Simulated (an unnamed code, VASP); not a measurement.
**SbSe2 in VASP and in the unnamed code**

```
CELL_PARAMETERS angstrom
4.26651 0.00000 0.00000
0.00000 4.26651 0.00000
0.00000 0.00000 6.39854
ATOMIC_POSITIONS crystal
Sb 0.00000 0.00000 0.50000
Se 0.50000 0.00000 0.73408
Se 0.00000 0.50000 0.26592
```

Change from the starting cell: species swapped into the AgI2 type (P-4m2, No. 115).

Alike in both runs: task relaxation of cell and atoms; functional PBE; k mesh 12 × 12 × 8; occupations gaussian, width 0.1 eV; no spin polarisation.

```csv
,VASP,unnamed code
version,VASP 6.6.1,unnamed code
potentials or method,"VASP PAW PBE potentials, release 64 (Sb, Se)","scalar-relativistic, plane waves, PAW"
plane-wave cutoff (eV),600,420
valence electrons in the cell,17,47
```

```csv
,VASP,unnamed code,unnamed code less VASP
"gap on the k mesh at the Fermi level, each at its own relaxed structure (eV)",none,none,-
relaxed volume (Å³/atom),33.67,33.52,-0.151
relaxed length of the cell vector where the two differ most in proportion (Å),5.597,5.570,-0.0272
```

A gap of «none» marks a metal or a gap that the smearing closes. VASP's potentials hold 17 valence electrons a cell and the unnamed code's 47, so a difference there can come from the potentials and not from the codes.

Neither program's run includes spin-orbit coupling.

Time and hardware:

- unnamed code: 12 min of wall time on 1 thread of an Arm Neoverse V1, started by `dft run input.yaml --threads 1 --pin off --max-ram 2560MiB --backend cpu --events-out ev --progress --plain --runs-dir out`.

Each run was timed once on a host shared with other jobs, which can slow it. The unnamed code's time covers its whole relaxation, of 14 steps. The unnamed code was a development build. These times show the scale of the cost.
